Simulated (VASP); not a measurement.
# BP (v_r2.b) in VASP: single point with PBE+D3(BJ)

Aim: the single point of BP (v_r2.b) with PBE+D3(BJ).

All numbers are computed with VASP 6.6.1; they aren't measurements. Logs are shortened: lines on timing, memory, paths and dates and some standing lists are left out, and cuts for length are marked.

## Step 1: The cell of the first run

The cell holds a slab with vacuum, 2 atoms: a = 3.148 Å, b = 3.148 Å, c = 18.200 Å, α = 90.00°, β = 90.00°, γ = 120.00°.

## Step 2: Single point, PBE+D3(BJ)

Contents of INCAR:

```
ALGO = Normal ; DIPOL = 0.5 0.5 0.608
EDIFF = 1E-6 ; ENCUT = 420
GGA = PE ; GGA_COMPAT = F
IDIPOL = 3 ; ISIF = 2
ISMEAR = 0 ; IVDW = 12
LASPH = T ; LCHARG = F
LDIPOL = T ; LREAL = F
LWAVE = F ; NBANDS = 11
NELM = 120 ; NELMDL = -8
PREC = Accurate ; SIGMA = 0.04
```

Contents of KPOINTS:

```
k-points
0
Gamma
  12 12 1
```

Contents of POSCAR:

```
BP
1.0
    3.1484574320      0.0000000000      0.0000000000
   -1.5742287160      2.7266441189      0.0000000000
    0.0000000000      0.0000000000     18.2000000000
B P
1 1
Direct
    0.3333333333      0.6666666667      0.6077800206
    0.6666666667      0.3333333333      0.6076255032
```

Potentials or basis: VASP PAW PBE potentials, release 64 (B, P).

Run with:

```console
$ cat potpaw_PBE.64/B/POTCAR potpaw_PBE.64/P/POTCAR > POTCAR
$ mpirun -np 1 vasp_std > vasp.out
```

OUTCAR:

```text
EDIFF = 1E-6
   ENCUT = 420
   GGA = PE
   ISIF = 2
   ISMEAR = 0
   IVDW = 12
   LASPH = T
   LREAL = F
   NELM = 120
   NELMDL = -8
   PREC = Accurate
 IVDW          = 12

 ion  position               nearest neighbor table
   1  0.333  0.667  0.608-   2 1.82   2 1.82   2 1.82
   2  0.667  0.333  0.608-   1 1.82   1 1.82   1 1.82

  LATTYP: Found a hexagonal cell.
 ALAT       =     3.1484574320
 C/A-ratio  =     5.7806085656

  Lattice vectors:

 A1 = (   3.1484574320,   0.0000000000,   0.0000000000)
 A2 = (  -1.5742287160,   2.7266441189,   0.0000000000)
 A3 = (   0.0000000000,   0.0000000000,  18.2000000000)

Analysis of symmetry for initial positions (statically):
=====================================================================
 Subroutine PRICEL returns:
 Original cell was already a primitive cell.

 Routine SETGRP: Setting up the symmetry group for a
 hexagonal supercell.

 Subroutine GETGRP returns: Found  6 space group operations
 (whereof  6 operations were pure point group operations)
 out of a pool of 24 trial point group operations.

The static configuration has the point symmetry C_3v.

Analysis of symmetry for dynamics (positions and initial velocities):
=====================================================================
 Subroutine PRICEL returns:
 Original cell was already a primitive cell.

 Routine SETGRP: Setting up the symmetry group for a
 hexagonal supercell.

 Subroutine GETGRP returns: Found  6 space group operations
 (whereof  6 operations were pure point group operations)
 out of a pool of 24 trial point group operations.

The dynamic configuration has the point symmetry C_3v.

 Subroutine INISYM returns: Found  6 space group operations
 (whereof  6 operations are pure point group operations),
 and found     1 'primitive' translations

----------------------------------------------------------------------------------------

                                     Primitive cell

  volume of cell :     156.2420

  direct lattice vectors                    reciprocal lattice vectors
     3.148457432  0.000000000  0.000000000     0.317615855  0.183375600  0.000000000
    -1.574228716  2.726644119  0.000000000     0.000000000  0.366751199  0.000000000
     0.000000000  0.000000000 18.200000000     0.000000000  0.000000000  0.054945055

  length of vectors
     3.148457432  3.148457432 18.200000000     0.366751199  0.366751199  0.054945055

  position of ions in fractional coordinates (direct lattice)
     0.333333333  0.666666667  0.607780021
     0.666666667  0.333333333  0.607625503

  ion indices of the primitive-cell ions
   primitive index   ion index
                 1           1
                 2           2

----------------------------------------------------------------------------------------

 KPOINTS: k-points

Automatic generation of k-mesh.
 Grid dimensions read from file:
 generate k-points for:   12   12    1

 Generating k-lattice:

  Cartesian coordinates                     Fractional coordinates (reciprocal lattice)
     0.026467988  0.015281300  0.000000000     0.083333333  0.000000000  0.000000000
     0.000000000  0.030562600  0.000000000     0.000000000  0.083333333  0.000000000
     0.000000000  0.000000000  0.054945055     0.000000000  0.000000000  1.000000000

  Length of vectors
     0.030562600  0.030562600  0.054945055

  Shift w.r.t. Gamma in fractional coordinates (k-lattice)
     0.000000000  0.000000000  0.000000000

 Subroutine IBZKPT returns following result:
 ===========================================

 Found     19 irreducible k-points:

 Following reciprocal coordinates:
            Coordinates               Weight
  0.000000  0.000000  0.000000      1.000000
  0.083333 -0.000000  0.000000      6.000000
  0.166667  0.000000  0.000000      6.000000
  0.250000  0.000000  0.000000      6.000000
  0.333333  0.000000  0.000000      6.000000
  0.416667 -0.000000  0.000000      6.000000
[... 11 lines left out ...]
  0.333333  0.250000  0.000000     12.000000
  0.333333  0.333333  0.000000      2.000000
   k-points           NKPTS =     19   k-points in BZ     NKDIM =     19   number of bands    NBANDS=     11
   number of dos      NEDOS =    301   number of ions     NIONS =      2
   total plane-waves  NPLWV =  72576
   dimension x,y,z NGX =    24 NGY =   24 NGZ =  126
   dimension x,y,z NGXF=    48 NGYF=   48 NGZF=  252
   ions per type =               1   1
   NGX,Y,Z   is equivalent  to a cutoff of  12.67, 12.67, 11.51 a.u.
   NGXF,Y,Z  is equivalent  to a cutoff of  25.35, 25.35, 23.02 a.u.
 SYSTEM =  unknown system
   PREC   = accura    normal or accurate (medium, high low for compatibility)
   ISTART =      0    job   : 0-new  1-cont  2-samecut
   ICHARG =      2    charge: 1-file 2-atom 10-const
   ISPIN  =      1    spin polarized calculation?
   LNONCOLLINEAR =      F non collinear calculations
   LSORBIT =      F    spin-orbit coupling
   LASPH  =      T    aspherical Exc in radial PAW
   ENCUT  =  420.0 eV  30.87 Ry    5.56 a.u.   5.26  5.26 30.41*2*pi/ulx,y,z
   NELM   =    120;   NELMIN=  2; NELMDL= -8     # of ELM steps
   EDIFF  = 0.1E-05   stopping-criterion for ELM
   LREAL  =      F    real-space projection
   EDIFFG = 0.1E-04   stopping-criterion for IOM
   NSW    =      0    number of steps for IOM
   IBRION =     -1    ionic relax: 0-MD 1-quasi-New 2-CG
   NFREE  =      0    steps in history (QN), initial steepest desc. (CG)
   ISIF   =      2    stress and relaxation
   ISYM   =      2    0-nonsym 1-usesym 2-fastsym
   POTIM  = 0.5000    time-step for ionic-motion
   TEBEG  =    0.0;   TEEND  =   0.0 temperature during run
   PSTRESS=    0.0 pullay stress
   NELECT =       8.0000    total number of electrons
   NUPDOWN=      -1.0000    fix difference up-down
   EMIN   =  10.00;   EMAX   =-10.00  energy-range for DOS
   EFERMI =   0.00;   METHOD = LEGACY
   ISMEAR =     0;   SIGMA  =   0.04  broadening in eV -4-tet -1-fermi 0-gaus
   EFERMI_NEDOS =   21; number of points for ismear=-14 and -15
   IALGO  =     38    algorithm
   IMIX   =      4    mixing-type and parameters
     AMIX     =   0.40;   BMIX     =  1.00
     AMIX_MAG =   1.60;   BMIX_MAG =  1.00
  volume/ion in A,a.u.               =      78.12       527.19
  Fermi-wavevector in a.u.,A,eV,Ry     =   0.607910  1.148782  5.028087  0.369554
  Thomas-Fermi vector in A             =   1.662545
   LORBIT       =      0    0 simple, 1 ext, 2 COOP (PROOUT), +10 PAW based schemes
   GGA     = PE    functional components
   LHFCALC =     F    Hartree Fock is set to
   AEXX    =    0.0000 exact exchange contribution
   IVDW    =    12    specifies the selected vdW correction
   LEPSILON=     F    determine dielectric tensor
   LRPA    =     F    only Hartree local field effects (RPA)
 non-spin polarized calculation
 Gauss-broadening in eV      SIGMA  =   0.04
  energy-cutoff  :      420.00
  volume of cell :      156.24
 maximum number of plane-waves:      3076
 NGX is ok and might be reduce to    24
   NGX = 11   NGY = 11   NGZ = 61

 dipolmoment           0.000000      0.000000     -0.000000 electrons x Angstroem

 number of electron       8.0000000 magnetization

 dipolmoment           0.000000      0.000000      0.000081 electrons x Angstroem

 Free energy of the ion-electron system (eV)
  ---------------------------------------------------
  ext. energy  EPLUGINS =         0.00000000
  ---------------------------------------------------
  free energy    TOTEN  =       -12.12753675 eV

  energy without entropy =      -12.12753675  energy(sigma->0) =      -12.12753675

 E-fermi :  -3.0344     XC(G=0):  -2.3804

 val. band max:       -3.2145527395   @ k =   0.3333   0.3333   0.0000
 cond. band min:      -2.3755764590   @ k =   0.3333   0.3333   0.0000
 fundamental gap:      0.8389762804
 Fermi energy:        -3.0344278703

 k-point     1 :       0.0000    0.0000    0.0000
  band No.  band energies     occupation
      1     -17.2188      2.00000
      2      -7.6220      2.00000
      3      -4.8319      2.00000
      4      -4.8319      2.00000
      5       0.4264      0.00000
      6       1.6137      0.00000
      7       1.6200      0.00000
      8       1.6200      0.00000
      9       1.9633      0.00000
     10       3.0398      0.00000
     11       3.3061      0.00000

 k-point     2 :       0.0833   -0.0000    0.0000
  band No.  band energies     occupation
      1     -17.1082      2.00000
      2      -7.5019      2.00000
      3      -5.3720      2.00000
      4      -5.0486      2.00000
      5       0.5520      0.00000
      6       1.4468      0.00000
      7       1.7510      0.00000
      8       2.0730      0.00000
      9       2.1111      0.00000
     10       3.4076      0.00000
     11       3.4424      0.00000

 k-point     3 :       0.1667    0.0000    0.0000
  band No.  band energies     occupation
      1     -16.7794      2.00000
      2      -7.1443      2.00000
      3      -6.6600      2.00000
      4      -5.5469      2.00000
      5       0.8226      0.00000
      6       1.1677      0.00000
      7       2.1604      0.00000
      8       2.5331      0.00000
      9       3.2750      0.00000
     10       3.7630      0.00000
     11       3.9432      0.00000

 k-point     4 :       0.2500    0.0000    0.0000
  band No.  band energies     occupation
      1     -16.2424      2.00000
      2      -8.2184      2.00000
      3      -6.5590      2.00000
      4      -6.0897      2.00000
      5       0.5175      0.00000
      6       1.6837      0.00000
      7       2.0981      0.00000
      8       2.8700      0.00000
      9       3.2311      0.00000
     10       4.5442      0.00000
     11       4.7150      0.00000

 k-point     5 :       0.3333    0.0000    0.0000
  band No.  band energies     occupation
      1     -15.5254      2.00000
      2      -9.7681      2.00000
      3      -6.5363      2.00000
      4      -5.7739      2.00000
      5       0.1493      0.00000
      6       0.4116      0.00000
      7       2.5929      0.00000
      8       3.8123      0.00000
      9       4.2055      0.00000
     10       5.4856      0.00000
     11       5.6411      0.00000
[... 141 lines left out ...]
 k-point    16 :       0.4167    0.1667    0.0000
  band No.  band energies     occupation
      1     -13.9903      2.00000
      2     -11.5262      2.00000
      3      -8.3532      2.00000
      4      -3.9931      2.00000
      5      -1.8556      0.00000
      6       1.8736      0.00000
      7       4.3849      0.00000
      8       4.9432      0.00000
      9       6.0046      0.00000
     10       6.9756      0.00000
     11       7.3130      0.00000

 k-point    17 :       0.2500    0.2500    0.0000
  band No.  band energies     occupation
      1     -14.4949      2.00000
      2     -10.4955      2.00000
      3      -8.7818      2.00000
      4      -4.6035      2.00000
      5      -0.9173      0.00000
      6       3.1357      0.00000
      7       3.9941      0.00000
      8       4.0285      0.00000
      9       5.0184      0.00000
     10       5.5807      0.00000
     11       5.7707      0.00000

 k-point    18 :       0.3333    0.2500    0.0000
  band No.  band energies     occupation
      1     -13.8431      2.00000
      2     -11.1912      2.00000
      3      -9.2675      2.00000
      4      -3.7610      2.00000
      5      -1.8767      0.00000
      6       3.5072      0.00000
      7       3.5158      0.00000
      8       4.9737      0.00000
      9       6.1429      0.00000
     10       6.8579      0.00000
     11       7.1457      0.00000

 k-point    19 :       0.3333    0.3333    0.0000
  band No.  band energies     occupation
      1     -13.5603      2.00000
      2     -11.2496      2.00000
      3      -9.7445      2.00000
      4      -3.2146      2.00000
      5      -2.3756      0.00000
      6       3.1311      0.00000
      7       4.3143      0.00000
      8       5.4478      0.00000
      9       6.7738      0.00000
     10       7.7556      0.00000
     11       7.8216      0.00000

------------------------ aborting loop because EDIFF is reached ----------------------------------------

 vacuum level on the upper side and lower side of the slab       (xc-potential included)        -0.204        -0.205

 Edisp (eV)   -0.26716

 E8    (eV) :    -0.1048

  FORCE on cell =-STRESS in cart. coord.  units (eV):
  Direction    XX          YY          ZZ          XY          YZ          ZX
  --------------------------------------------------------------------------------------
  -------------------------------------------------------------------------------------
  Total       1.91772     1.91772    -0.00567     0.00000     0.00000     0.00000
  in kB      19.66518    19.66518    -0.05812     0.00000     0.00000     0.00000
  external pressure =       13.09 kB  Pullay stress =        0.00 kB

 VOLUME and BASIS-vectors are now :
 -----------------------------------------------------------------------------
  energy-cutoff  :      420.00
  volume of cell :      156.24
      direct lattice vectors                 reciprocal lattice vectors
     3.148457432  0.000000000  0.000000000     0.317615855  0.183375600  0.000000000
    -1.574228716  2.726644119  0.000000000     0.000000000  0.366751199  0.000000000
     0.000000000  0.000000000 18.200000000     0.000000000  0.000000000  0.054945055

 POSITION                                       TOTAL-FORCE (eV/Angst)
 -----------------------------------------------------------------------------------
     -0.00000      1.81776     11.06160        -0.000000      0.000000     -0.006364
      1.57423      0.90888     11.05878         0.000000     -0.000000      0.006364
 -----------------------------------------------------------------------------------
    total drift:                               -0.000000      0.000000      0.000141

  FREE ENERGIE OF THE ION-ELECTRON SYSTEM (eV)
  ---------------------------------------------------
  free  energy   TOTEN  =       -12.3947005854 eV

  energy  without entropy=      -12.3947005854  energy(sigma->0) =      -12.39470059

 vacuum level on the upper side and lower side of the slab         1.686         1.683
```

It took 36 s on 1 thread of Intel Xeon Platinum 8488C (Sapphire Rapids), shared host; peak memory 0.25 GiB.

Results:

```
Free energy                : -12.3947 eV
Largest force              : 0.006 eV/Å
Band gap on the k mesh     : 0.84 eV, direct
Dispersion energy per atom : -0.134 eV
```

Forces in eV/Å, atoms in the order of the input:
```
B    0.000  0.000 -0.006
P    0.000  0.000  0.006
```
